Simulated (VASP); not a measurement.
Runs of VASP 6.6.1 on AlCo. The structure is that of space group P4/mmm (No. 123), or close to it. The cells are those of the table. 

```csv
cell,further INCAR settings,gap on the mesh (eV),pressure (GPa)
"a = 2.684, b = 2.684, c = 3.220 Å, 2 atoms",ALGO = Fast; EDIFF = 1e-07; NBANDS = 13,none,(b)
"a = 3.011, b = 3.011, c = 2.559 Å, 2 atoms",ALGO = Fast; EDIFF = 1e-07; NBANDS = 13,none,3.9
"a = 2.541, b = 2.541, c = 3.593 Å, 2 atoms",ALGO = Fast; EDIFF = 1e-06; NBANDS = 13,none,6.6
"a = 3.201, b = 3.201, c = 2.263 Å, 2 atoms",ALGO = Fast; EDIFF = 1e-07; NBANDS = 13,none,19.9
"a = 3.098, b = 3.098, c = 2.417 Å, 2 atoms",ALGO = Fast; EDIFF = 1e-06; NBANDS = 13,none,(a)
```

Alike in all rows: task single point; level PBE; potentials or basis VASP PAW PBE potentials, release 64 (Al, Co); no spin polarisation; k mesh 24 × 24 × 24; cutoff (eV) 520; smearing gaussian 0.15 eV.

Q: Estimate the missing entries.

A: (a) 9.7; (b) 2.8.

Caveats: the run has no spin polarisation; the stress differs along the axes, from -8 to 8 GPa (at least some runs); the stress differs along the axes, from -9 to 29 GPa (at least some runs); the stress differs along the axes, from -13 to 16 GPa (at least some runs); the stress differs along the axes, from -10 to 81 GPa (at least some runs); the stress differs along the axes, from -11 to 51 GPa (at least some runs).

A gap of «none» marks levels without a gap at the run's occupations.

Run times: 5 timed runs behind this (PBE single point; inputs of 2 atoms) took 2.9 to 4.2 min of wall time each (median 3.2 min), on one MPI rank of Intel Xeon Platinum 8559C (Emerald Rapids). Launch command: `mpirun -np 1 vasp_std > vasp.out`. The hosts were shared with other jobs, which can slow a run.
